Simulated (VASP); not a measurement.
Here is a VASP 6.6.1 calculation.

The input INCAR:

```
SYSTEM = Mg8O9
ALGO = Normal
EDIFF = 1E-6
ENCUT = 620
GGA = PS
GGA_COMPAT = .False.
ISIF = 2
ISMEAR = -1
ISPIN = 2
LASPH = .True.
LCHARG = .False.
LORBIT = 11
LREAL = Auto
LWAVE = .False.
MAGMOM = 0 0 0 0 0 0 0 0 0 0 0 0 0 0 0 0 0
NBANDS = 85
NELM = 200
PREC = Accurate
SIGMA = 0.05
```

KPOINTS

```
k-points
0
Gamma
  2 2 2
  0 0 0
```

POSCAR

```
Mg8O9
1.0
    0.0000000000      4.1948000000      4.1948000000
    4.1948000000      0.0000000000      4.1948000000
    4.1948000000      4.1948000000      0.0000000000
Mg O
8 9
Direct
    0.0009178030     -0.0163893392      0.0141723086
    0.0288929150     -0.0045055783      0.4911318776
    0.0288690760      0.4606417469      0.0259607133
   -0.0067106894      0.4913583484      0.5218008010
    0.5197983217     -0.0350791456     -0.0047320492
    0.4840397635     -0.0046128540      0.4912391532
    0.4841351197      0.4607013445      0.0259726328
    0.5120983122      0.4724063126      0.5030156384
    0.2564961381      0.2280800038      0.2585462954
    0.2564842186      0.2280442453      0.7585820540
    0.2565199771      0.7281038429      0.2585462954
    0.2564484600      0.7280561648      0.7585939735
    0.7564961381      0.2281038429      0.2584986173
    0.7564961381      0.2281276819      0.7585462954
    0.7564961381      0.7280323257      0.2586416516
    0.7563054258      0.8473467150      0.6396848479
    0.7566630113      0.6090516830      0.8773123868
```

Potentials or basis: VASP PAW PBE potentials, release 64 (Mg_sv, O).

Run with:

```console
$ cat potpaw_PBE.64/Mg_sv/POTCAR potpaw_PBE.64/O/POTCAR > POTCAR
$ mpirun -np 1 vasp_std > vasp.out
```

(1) What does it give for the largest force?

(2) What does it give for the net moment?

(3) What does it give for the band gap on the k mesh?

Results:

(1) 0.262 eV/Å.

(2) 0.00 μB per cell.

(3) 3.93 eV.

Caveat: the k points lie up to 0.65 Å⁻¹ apart; the PAW data sets were made with another functional, which shifts forces and pressure a little.

The PBEsol single point behind this (17 atoms in its input) took 9.3 min (wall time) on one MPI rank of Intel Xeon Platinum 8375C (Ice Lake). The host was shared, so the time is rough.
